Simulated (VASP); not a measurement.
Ta, 1 atom in the cell. The structure is cubic, space group Fm-3m (No. 225). The conventional cell has a = 4.251 Å, b = 4.251 Å, c = 4.251 Å, α = 90.00°, β = 90.00°, γ = 90.00°. Within 4.0 Å of Ta (site symmetry m-3m) lie 12 Ta at 3.01 Å.  This cell differs from its parent crystal: volume scaled by 1.02.

* Program: VASP 6.6.1
* Task: single point
* Functional: PBE
* Potentials or basis: VASP PAW PBE potentials, release 64 (Ta_pv)
* Cutoff: 500 eV
* k mesh: 14 × 14 × 14
* Occupations: fermi-dirac, width 0.05 eV
* Spin: no spin polarisation
* Dipole correction: no
* Further INCAR settings: ALGO = Normal; EDIFF = 1e-06; NBANDS = 12

Potentials or basis: VASP PAW PBE potentials, release 64 (Ta_pv).

The run is started by

```sh
$ cat potpaw_PBE.64/Ta_pv/POTCAR > POTCAR
$ mpirun -np 1 vasp_std > vasp.out
```

Hardware: 1 thread of Intel Xeon 8259CL (shared host).

Question: Estimate the wall time of this run.

Answer: Wall time 23 s on 1 thread of Intel Xeon 8259CL (shared host), peak memory 0.15 GiB. Counts: scf iterations 11, k points 104.
